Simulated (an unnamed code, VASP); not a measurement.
# TiSn2O6 in VASP and in the unnamed code

```
Ti Sn O
1.0
     0.00000    3.13583    0.00000
    -0.23124    0.00000    4.82192
     7.46931   -1.56792    0.00000
Ti Sn O
1 2 6
Direct
  0.00000 0.50000 0.00000
  0.34446 0.97509 0.68892
  0.65554 0.02491 0.31108
  0.44115 0.67429 0.88229
  0.77395 0.78507 0.54790
  0.09271 0.80623 0.18542
  0.90729 0.19377 0.81458
  0.22605 0.21493 0.45210
  0.55885 0.32571 0.11771
```

Alike in both runs: task single point; functional PBE; k mesh 4 × 4 × 4; occupations gaussian, width 0.1 eV; no spin polarisation.

|  | VASP | unnamed code |
| --- | --- | --- |
| version | VASP 6.6.1 | unnamed code |
| potentials or method | VASP PAW PBE potentials, release 64 (Ti_sv, Sn_d, O) | scalar-relativistic, plane waves, PAW |
| plane-wave cutoff (eV) | 520 | 420 |
| valence electrons in the cell | 76 | 76 |

|  | VASP | unnamed code | unnamed code less VASP |
| --- | --- | --- | --- |
| gap on the k mesh at the Fermi level (eV) | 1.85 | 1.89 | +0.034 |
| least direct gap on the mesh (eV) | 1.97 | 1.99 | +0.023 |
| pressure (GPa) | 0.6 | 0.0 | -0.62 |
| traceless stress, the component that is largest in VASP (GPa) | 0.32 | 0.13 | -0.190 |
| rms of the force components (eV/Å) | 0.016 | 0.002 | -0.0143 |

Atom by atom the forces differ by 0.017 eV/Å (rms over components). The functional is the same, so the differences come from potentials, cutoffs and numerics.

The k mesh is coarse, so the values compare programs but aren't converged.

Time and hardware:

- unnamed code: 1.2 s of wall time on 4 threads of an AMD EPYC 9R45 (Zen 5), started by `dft run input.yaml --threads 4 --pin off --max-ram 8192MiB --backend cpu --events-out ev --progress --plain --runs-dir out`.

Each time is that of a single run on a shared host, so it is rough. A time includes anything else that the run computed. The unnamed code was a development build. These times show the scale of the cost.
